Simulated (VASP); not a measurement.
**WSeS: single point with PBEsol**

The system is WSeS, a slab with vacuum.

```xyz
3
Lattice="3.2376 0.0000 0.0000 -1.6188 2.8039 0.0000 0.0000 0.0000 24.5200" Properties=species:S:1:pos:R:3 pbc="T T T"
S     0.0000    0.0000   13.5851
W     0.0000    1.8692   15.0980
Se    0.0000    0.0000   16.7926
```

```json
{
 "Program": "VASP 6.6.1",
 "Task": "single point",
 "Functional": "PBEsol",
 "Potentials or basis": "VASP PAW PBE potentials, release 64 (S, W_sv, Se)",
 "Cutoff": "400 eV",
 "k mesh": "12 × 12 × 1",
 "Occupations": "gaussian, width 0.04 eV",
 "Spin": "no spin polarisation"
}
```

| Property | Result |
| --- | --- |
| Largest force | 0.187 eV/Å |
| Band gap on the k mesh | 1.68 eV (least direct gap 1.69 eV) |

Forces in eV/Å, atoms in the order of the input:
```
S    0.000  0.000 -0.187
W    0.000  0.000  0.108
Se   0.000  0.000  0.079
```

Levels at points of the mesh, in eV from the valence-band top:
| k point | band 9 | band 10 | band 11 | band 12 | band 13 | band 14 | band 15 | band 16 | band 17 | band 18 |
| --- | --- | --- | --- | --- | --- | --- | --- | --- | --- | --- |
| (0.00, 0.00, 0.00) | -2.79 | -2.17 | -1.31 | -1.31 | 0.00 | 2.99 | 2.99 | 3.27 | 3.27 | 4.55 |
| (0.50, 0.00, 0.00) | -4.29 | -3.28 | -2.07 | -1.03 | -0.90 | 2.66 | 3.02 | 3.88 | 4.71 | 4.85 |

It took 110 s on 1 thread of Intel Xeon 8481C (shared host), peak memory 0.31 GiB.

Caveat: the PAW data sets were made with another functional, which shifts forces and pressure a little; spin-orbit coupling is left out, which moves the levels of the heavy elements.
